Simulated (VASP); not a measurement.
## Sc2Ga4S: single point with PBE

The system is Sc2Ga4S.

```xyz
7
Lattice="3.9955 0.0000 0.0000 0.0000 3.9955 0.0000 0.0000 0.0000 8.3749" Properties=species:S:1:pos:R:3 pbc="T T T"
Sc    1.9977    0.0000    5.9762
Sc    0.0000    1.9977    2.3987
Ga    1.9977    0.0000    1.8751
Ga    0.0000    1.9977    6.4998
Ga    1.9977    1.9977    0.0000
Ga    0.0000    0.0000    0.0000
S     1.9977    1.9977    4.1875
```

The cell was generated, and may not be a known phase.

| Quantity | Value |
| --- | --- |
| Program | VASP 6.6.1 |
| Task | single point |
| Functional | PBE |
| Potentials or basis | VASP PAW PBE potentials, release 64 (Sc_sv, Ga_d, S) |
| Cutoff | 520 eV |
| k mesh | 4 × 4 × 2 |
| Occupations | gaussian, width 0.2 eV |
| Spin | no spin polarisation |

* Pressure: 0.1 GPa
* Largest force: 0.016 eV/Å
* Band gap on the k mesh: zero (bands 40 and 41 overlap by 0.83 eV)

Forces on the atoms (eV/Å):
```
Sc   0.000  0.000 -0.016
Sc   0.000  0.000  0.016
Ga   0.000  0.000  0.000
Ga   0.000  0.000  0.000
Ga   0.000  0.000  0.000
Ga   0.000  0.000  0.000
S    0.000  0.000  0.000
```

Stress tensor (GPa, compression positive):
```
 0.09  0.00  0.00
 0.00  0.09  0.00
 0.00  0.00 -0.02
```

Levels at points of the mesh, in eV from the Fermi level:
| k point | band 36 | band 37 | band 38 | band 39 | band 40 | band 41 | band 42 | band 43 | band 44 | band 45 |
| --- | --- | --- | --- | --- | --- | --- | --- | --- | --- | --- |
| (0.00, 0.00, 0.00) | -2.05 | -1.98 | -1.98 | -0.89 | 0.47 | 0.52 | 0.92 | 0.92 | 1.48 | 1.62 |
| (0.50, 0.00, 0.00) | -2.94 | -1.31 | -1.24 | -0.82 | -0.72 | 0.60 | 0.73 | 0.88 | 1.76 | 1.86 |
| (0.50, 0.50, 0.00) | -4.28 | -2.86 | -2.43 | -2.43 | -2.29 | -0.37 | 1.67 | 1.71 | 1.88 | 1.88 |
| (0.00, 0.00, 0.50) | -1.94 | -1.94 | -1.19 | -1.16 | -0.42 | 0.90 | 0.90 | 1.21 | 1.50 | 1.61 |
| (0.50, 0.00, 0.50) | -3.15 | -1.93 | -0.86 | -0.44 | 0.06 | 0.29 | 0.85 | 1.07 | 1.08 | 1.88 |
| (0.50, 0.50, 0.50) | -4.06 | -2.90 | -2.84 | -1.77 | -1.77 | -0.11 | 1.26 | 1.62 | 1.62 | 1.86 |

It took 3.5 min on 1 thread of Oxide Virtual Turin-like Processor, with other jobs on the host, peak memory 0.22 GiB.

Caveat: the k points lie up to 0.39 Å⁻¹ apart, too coarse for converged energies and pressures of a metal.
